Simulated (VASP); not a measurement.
# Sn3Te (Pm-3m) in VASP: further runs

Runs on Sn3Te. Level: PBE. Tasks: single point, relaxation of cell and atoms.

All numbers are computed with VASP 6.6.1; they aren't measurements. Logs are shortened: lines on timing, memory, paths and dates and some standing lists are left out, and cuts for length are marked.

**1. The cell of the first run**

It takes space group Pm-3m (No. 221, cubic). The conventional cell has a = 4.897 Å, b = 4.897 Å, c = 4.897 Å, α = 90.00°, β = 90.00°, γ = 90.00°. Within 4.6 Å of Sn (site symmetry 4/mmm) lie 8 Sn at 3.46 Å and 4 Te at 3.46 Å. Within 4.6 Å of Te (site symmetry m-3m) lie 12 Sn at 3.46 Å.

**2. Single point, PBE**

Contents of INCAR:

```
SYSTEM = Sn3Te
PREC = Accurate ; ENCUT = 500
EDIFF = 1E-6 ; ISMEAR = 1
SIGMA = 0.1 ; LREAL = .False.
LASPH = .True. ; NELM = 120
ALGO = Normal ; ISIF = 2
LWAVE = .False. ; LCHARG = .True.
GGA = PE ; LELF = .True.
LVHAR = .True. ; NBANDS = 32
GGA_COMPAT = .False.
```

Contents of KPOINTS:

```
Automatic mesh
0
Gamma
  5 5 5
  0 0 0
```

Contents of POSCAR:

```
Sn3Te
1.0
    4.8968012777      0.0000000000      0.0000000000
    0.0000000000      4.8968012777      0.0000000000
    0.0000000000      0.0000000000      4.8968012777
Sn Te
3 1
Direct
    0.5000000000      0.5000000000      0.0000000000
    0.5000000000      0.0000000000      0.5000000000
    0.0000000000      0.5000000000      0.5000000000
    0.0000000000      0.0000000000      0.0000000000
```

Potentials or basis: VASP PAW PBE potentials, release 64 (Sn_d, Te).

Launch:

```console
> cat potpaw_PBE.64/Sn_d/POTCAR potpaw_PBE.64/Te/POTCAR > POTCAR
> mpirun -np 1 vasp_std > vasp.out
```

OUTCAR:

```text
SYSTEM = Sn3Te
   PREC = Accurate
   ENCUT = 500
   EDIFF = 1E-6
   ISMEAR = 1
   LREAL = .False.
   LASPH = .True.
   NELM = 120
   ISIF = 2
   GGA = PE

 ion  position               nearest neighbor table
   1  0.500  0.500  0.000-   2 3.46   3 3.46   4 3.46   2 3.46   3 3.46   2 3.46   4 3.46   2 3.46
                             3 3.46   4 3.46   3 3.46   4 3.46
   2  0.500  0.000  0.500-   1 3.46   3 3.46   4 3.46   1 3.46   4 3.46   1 3.46   3 3.46   1 3.46
                             3 3.46   4 3.46   4 3.46   3 3.46
   3  0.000  0.500  0.500-   1 3.46   2 3.46   4 3.46   1 3.46   4 3.46   2 3.46   4 3.46   4 3.46
                             1 3.46   2 3.46   1 3.46   2 3.46
   4  0.000  0.000  0.000-   1 3.46   2 3.46   3 3.46   2 3.46   3 3.46   1 3.46   3 3.46   3 3.46
                             1 3.46   2 3.46   2 3.46   1 3.46

  LATTYP: Found a simple cubic cell.
 ALAT       =     4.8968012777

  Lattice vectors:

 A1 = (   4.8968012777,   0.0000000000,   0.0000000000)
 A2 = (   0.0000000000,   4.8968012777,   0.0000000000)
 A3 = (   0.0000000000,   0.0000000000,   4.8968012777)

Analysis of symmetry for initial positions (statically):
=====================================================================
 Subroutine PRICEL returns:
 Original cell was already a primitive cell.

 Routine SETGRP: Setting up the symmetry group for a
 simple cubic supercell.

 Subroutine GETGRP returns: Found 48 space group operations
 (whereof 48 operations were pure point group operations)
 out of a pool of 48 trial point group operations.

The static configuration has the point symmetry O_h .

Analysis of symmetry for dynamics (positions and initial velocities):
=====================================================================
 Subroutine PRICEL returns:
 Original cell was already a primitive cell.

 Routine SETGRP: Setting up the symmetry group for a
 simple cubic supercell.

 Subroutine GETGRP returns: Found 48 space group operations
 (whereof 48 operations were pure point group operations)
 out of a pool of 48 trial point group operations.

The dynamic configuration has the point symmetry O_h .

 Subroutine INISYM returns: Found 48 space group operations
 (whereof 48 operations are pure point group operations),
 and found     1 'primitive' translations

----------------------------------------------------------------------------------------

                                     Primitive cell

[... 79 lines left out ...]
   EDIFF  = 0.1E-05   stopping-criterion for ELM
   LREAL  =      F    real-space projection
   EDIFFG = 0.1E-04   stopping-criterion for IOM
   NSW    =      0    number of steps for IOM
   IBRION =     -1    ionic relax: 0-MD 1-quasi-New 2-CG
   NFREE  =      0    steps in history (QN), initial steepest desc. (CG)
   ISIF   =      2    stress and relaxation
   ISYM   =      2    0-nonsym 1-usesym 2-fastsym
   POTIM  = 0.5000    time-step for ionic-motion
   TEBEG  =    0.0;   TEEND  =   0.0 temperature during run
   PSTRESS=    0.0 pullay stress
   NELECT =      48.0000    total number of electrons
   NUPDOWN=      -1.0000    fix difference up-down
   EMIN   =  10.00;   EMAX   =-10.00  energy-range for DOS
   EFERMI =   0.00;   METHOD = LEGACY
   ISMEAR =     1;   SIGMA  =   0.10  broadening in eV -4-tet -1-fermi 0-gaus
   EFERMI_NEDOS =   21; number of points for ismear=-14 and -15
   IALGO  =     38    algorithm
   IMIX   =      4    mixing-type and parameters
     AMIX     =   0.40;   BMIX     =  1.00
     AMIX_MAG =   1.60;   BMIX_MAG =  1.00
  volume/ion in A,a.u.               =      29.35       198.10
  Fermi-wavevector in a.u.,A,eV,Ry     =   1.214999  2.296016 20.085244  1.476224
  Thomas-Fermi vector in A             =   2.350401
   LORBIT       =      0    0 simple, 1 ext, 2 COOP (PROOUT), +10 PAW based schemes
   GGA     = PE    functional components
   LHFCALC =     F    Hartree Fock is set to
   AEXX    =    0.0000 exact exchange contribution
   IVDW    =     0    specifies the selected vdW correction
   LEPSILON=     F    determine dielectric tensor
   LRPA    =     F    only Hartree local field effects (RPA)
 non-spin polarized calculation
 Methfessel and Paxton  Order N= 1 SIGMA  =   0.10
  energy-cutoff  :      500.00
  volume of cell :      117.42
 maximum number of plane-waves:      3004
 NGX is ok and might be reduce to    36

 number of electron      47.9999988 magnetization

 Free energy of the ion-electron system (eV)
  ---------------------------------------------------
  ext. energy  EPLUGINS =         0.00000000
  ---------------------------------------------------
  free energy    TOTEN  =       -14.23628568 eV

  energy without entropy =      -14.23541126  energy(sigma->0) =      -14.23599421

 E-fermi :   7.3912     XC(G=0):  -9.9754

 val. band max:        7.3702777513   @ k =   0.4000   0.2000   0.2000
 cond. band min:       7.4484554821   @ k =   0.4000   0.4000   0.0000
 fundamental gap:      0.0781777307
 Fermi energy:         7.3912461854

 k-point     1 :       0.0000    0.0000    0.0000
  band No.  band energies     occupation
      1     -14.2843      2.00000
      2     -14.2843      2.00000
      3     -14.2843      2.00000
      4     -14.2763      2.00000
      5     -14.2763      2.00000
      6     -14.2387      2.00000
[... 339 lines left out ...]
     31      12.5282      0.00000
     32      15.1027      0.00000

------------------------ aborting loop because EDIFF is reached ----------------------------------------

  FORCE on cell =-STRESS in cart. coord.  units (eV):
  Direction    XX          YY          ZZ          XY          YZ          ZX
  --------------------------------------------------------------------------------------
  -------------------------------------------------------------------------------------
  Total       -0.0374660     -0.0374660     -0.0374660      0.0000000     -0.0000000      0.0000000
  in kB       -0.5112224     -0.5112224     -0.5112224      0.0000000     -0.0000000      0.0000000
  external PRESSURE =      -0.5112224 kB  Pullay stress =       0.0000000 kB

 VOLUME and BASIS-vectors are now :
 -----------------------------------------------------------------------------
  energy-cutoff  :      500.00
  volume of cell :      117.42
      direct lattice vectors                 reciprocal lattice vectors
     4.896801278  0.000000000  0.000000000     0.204214944  0.000000000  0.000000000
     0.000000000  4.896801278  0.000000000     0.000000000  0.204214944  0.000000000
     0.000000000  0.000000000  4.896801278     0.000000000  0.000000000  0.204214944

 POSITION                                       TOTAL-FORCE (eV/Angst)
 -----------------------------------------------------------------------------------
      2.44840      2.44840      0.00000         0.000000      0.000000      0.000000
      2.44840      0.00000      2.44840         0.000000      0.000000      0.000000
      0.00000      2.44840      2.44840         0.000000      0.000000      0.000000
      0.00000      0.00000      0.00000         0.000000      0.000000      0.000000
 -----------------------------------------------------------------------------------
    total drift:                                0.000000      0.000000      0.000000

  FREE ENERGIE OF THE ION-ELECTRON SYSTEM (eV)
  ---------------------------------------------------
  free  energy   TOTEN  =       -14.2362856844 eV

  energy  without entropy=      -14.2354112605  energy(sigma->0) =      -14.23599421
```

OSZICAR:

```text
N       E                     dE             d eps       ncg     rms          rms(c)
DAV:   1     0.440328696467E+03    0.44033E+03   -0.22817E+04   664   0.202E+03
DAV:   2     0.416567172825E+02   -0.39867E+03   -0.38684E+03   640   0.528E+02
DAV:   3    -0.118042444134E+02   -0.53461E+02   -0.51922E+02   776   0.169E+02
DAV:   4    -0.142160538273E+02   -0.24118E+01   -0.23905E+01   704   0.378E+01
DAV:   5    -0.143023060759E+02   -0.86252E-01   -0.86249E-01   968   0.747E+00    0.727E+00
DAV:   6    -0.142485674596E+02    0.53739E-01   -0.69034E-02   848   0.249E+00    0.439E+00
DAV:   7    -0.142366949904E+02    0.11872E-01   -0.62322E-02   776   0.192E+00    0.296E-01
DAV:   8    -0.142362501614E+02    0.44483E-03   -0.75066E-03   760   0.897E-01    0.135E-01
DAV:   9    -0.142362781646E+02   -0.28003E-04   -0.83831E-04   848   0.226E-01    0.496E-02
DAV:  10    -0.142362860361E+02   -0.78714E-05   -0.44093E-05   848   0.464E-02    0.320E-02
DAV:  11    -0.142362856844E+02    0.35164E-06   -0.49933E-06   720   0.163E-02
   1 F= -.14236286E+02 E0= -.14235994E+02  d E =-.874424E-03
```

Run time: 22 s. Hardware: 1 thread of Intel Xeon (Emerald Rapids), shared host; peak memory 0.21 GiB.

Results:

* Free energy: -14.2363 eV
* Pressure: -0.1 GPa
* Band gap on the k mesh: zero (bands 24 and 25 overlap by 1.96 eV)

Caveat: spin-orbit coupling is left out, which moves the levels of the heavy elements.

**3. Relaxation of cell and atoms, PBE**

This run uses another cell than the first one, of 28.80 Å³/atom.

Contents of INCAR:

```
SYSTEM = Sn3Te
  PREC = Accurate
  ENCUT = 500
  EDIFF = 1E-7
  ISMEAR = 1
  SIGMA = 0.1
  LREAL = .FALSE.
  LASPH = .TRUE.
  NELM = 120
  ALGO = Normal
  ISIF = 3
  LWAVE = .FALSE.
  LCHARG = .FALSE.
  GGA = PE
  IBRION = 2
  NSW = 80
  EDIFFG = -0.01
  GGA_COMPAT = .FALSE.
  NELMIN = 4
```

Contents of KPOINTS:

```
regular mesh
0
G
  5 5 5
  0 0 0
```

Contents of POSCAR:

```
Sn3Te
1.0
    4.8656220000      0.0000000000      0.0000000000
    0.0000000000      4.8656220000      0.0000000000
    0.0000000000      0.0000000000      4.8656220000
Sn Te
3 1
Direct
    0.5000000000      0.5000000000      0.0000000000
    0.5000000000      0.0000000000      0.5000000000
    0.0000000000      0.5000000000      0.5000000000
    0.0000000000      0.0000000000      0.0000000000
```

Potentials or basis: VASP PAW PBE potentials, release 64 (Sn_d, Te).

Launch:

```console
> cat potpaw_PBE.64/Sn_d/POTCAR potpaw_PBE.64/Te/POTCAR > POTCAR
> mpirun -np 1 vasp_std > vasp.out
```

OUTCAR:

```text
SYSTEM = Sn3Te
   PREC = Accurate
   ENCUT = 500
   EDIFF = 1E-7
   ISMEAR = 1
   LREAL = .FALSE.
   LASPH = .TRUE.
   NELM = 120
   ISIF = 3
   GGA = PE
   IBRION = 2
   NSW = 80
   EDIFFG = -0.01
   NELMIN = 4

 ion  position               nearest neighbor table
   1  0.500  0.500  0.000-   2 3.44   3 3.44   4 3.44   2 3.44   3 3.44   2 3.44   4 3.44   2 3.44
                             3 3.44   4 3.44   3 3.44   4 3.44
   2  0.500  0.000  0.500-   1 3.44   3 3.44   4 3.44   1 3.44   4 3.44   1 3.44   3 3.44   1 3.44
                             3 3.44   4 3.44   4 3.44   3 3.44
   3  0.000  0.500  0.500-   1 3.44   2 3.44   4 3.44   1 3.44   4 3.44   2 3.44   4 3.44   4 3.44
                             1 3.44   2 3.44   1 3.44   2 3.44
   4  0.000  0.000  0.000-   1 3.44   2 3.44   3 3.44   2 3.44   3 3.44   1 3.44   3 3.44   3 3.44
                             1 3.44   2 3.44   2 3.44   1 3.44

  LATTYP: Found a simple cubic cell.
 ALAT       =     4.8656220000

  Lattice vectors:

[... 175 lines left out ...]
 fundamental gap:      0.0455807121
 Fermi energy:         7.6161416904

 k-point     1 :       0.0000    0.0000    0.0000
  band No.  band energies     occupation
      1     -14.0604      2.00000
      2     -14.0604      2.00000
      3     -14.0604      2.00000
      4     -14.0484      2.00000
      5     -14.0484      2.00000
      6     -14.0147      2.00000
[... 374 lines left out ...]
--------------------------------------- Ionic step        3  -------------------------------------------

 number of electron      47.9999990 magnetization

 Free energy of the ion-electron system (eV)
  ---------------------------------------------------
  ext. energy  EPLUGINS =         0.00000000
  ---------------------------------------------------
  free energy    TOTEN  =       -14.23578655 eV

  energy without entropy =      -14.23474035  energy(sigma->0) =      -14.23543782

 E-fermi :   7.4040     XC(G=0):  -9.9803

 val. band max:        7.3835985865   @ k =   0.4000   0.2000   0.2000
 cond. band min:       7.4599268113   @ k =   0.4000   0.4000   0.0000
 fundamental gap:      0.0763282248
 Fermi energy:         7.4040253313

 k-point     1 :       0.0000    0.0000    0.0000
  band No.  band energies     occupation
      1     -14.2716      2.00000
      2     -14.2716      2.00000
      3     -14.2716      2.00000
      4     -14.2633      2.00000
      5     -14.2633      2.00000
      6     -14.2260      2.00000
[... 330 lines left out ...]
  FREE ENERGIE OF THE ION-ELECTRON SYSTEM (eV)
  ---------------------------------------------------
  free  energy   TOTEN  =       -14.2357865541 eV

  energy  without entropy=      -14.2347403522  energy(sigma->0) =      -14.23543782

 reached required accuracy - stopping structural energy minimisation
```

OSZICAR:

```text
N       E                     dE             d eps       ncg     rms          rms(c)
DAV:   1     0.436043108077E+03    0.43604E+03   -0.23387E+04   564   0.234E+03
DAV:   2     0.404545565957E+02   -0.39559E+03   -0.39017E+03   560   0.554E+02
DAV:   3    -0.112982339194E+02   -0.51753E+02   -0.49783E+02   648   0.184E+02
[... 29 lines left out ...]
DAV:   5    -0.142357849649E+02    0.24456E-05   -0.42311E-06   724   0.109E-02    0.123E-02
DAV:   6    -0.142357864324E+02   -0.14674E-05   -0.17992E-06   588   0.158E-02    0.102E-03
DAV:   7    -0.142357867411E+02   -0.30876E-06   -0.77510E-08   288   0.258E-03    0.996E-04
DAV:   8    -0.142357865822E+02    0.15890E-06   -0.27862E-08   280   0.220E-03    0.241E-04
DAV:   9    -0.142357865541E+02    0.28143E-07   -0.10569E-08   280   0.113E-03
   3 F= -.14235787E+02 E0= -.14235438E+02  d E =-.510818E-02
```

Wall time 81 s (1 thread of Intel Xeon (Emerald Rapids), shared host); peak memory 0.22 GiB.

What came out:

- Free energy: -14.2358 eV
- Relaxed volume: 29.32 Å³/atom
- Relaxed cell: a = 4.895 Å, b = 4.895 Å, c = 4.895 Å, α = 90.00°, β = 90.00°, γ = 90.00°
- Space group after relaxing (to 0.1 Å): Pm-3m (No. 221)
- Energy gained by relaxing: 1.3 meV/atom
- Ionic steps: 3
- Pressure after relaxing: 0.0 GPa
- Band gap on the k mesh: zero (bands 24 and 25 overlap by 1.97 eV)

The path:
```csv
step,energy change (eV),largest force (eV/Å),pressure (GPa),volume (Å³)
1,0.0000,0.0000,0.79,115.19
2,-0.0050,0.0000,-0.10,117.58
3,-0.0051,0.0000,0.00,117.29
```

Final structure:
```yaml
crystal:
  lattice:
    - [4.89503, 0.00000, 0.00000]
    - [0.00000, 4.89503, 0.00000]
    - [0.00000, 0.00000, 4.89503]
  atoms:
    - { symbol: Sn, position: [0.50000, 0.50000, 0.00000] }
    - { symbol: Sn, position: [0.50000, 0.00000, 0.50000] }
    - { symbol: Sn, position: [0.00000, 0.50000, 0.50000] }
    - { symbol: Te, position: [0.00000, 0.00000, 0.00000] }
```

Levels at points of the mesh, in eV from the Fermi level:
```tsv
k point	band 22	band 23	band 24	band 25	band 26	band 27
(0.00, 0.00, 0.00)	-4.07	0.45	0.45	0.45	1.90	1.90
```

Caveat: spin-orbit coupling is left out, which moves the levels of the heavy elements.

The gap in the log of VASP goes by the Fermi energy; the results here count the filled bands.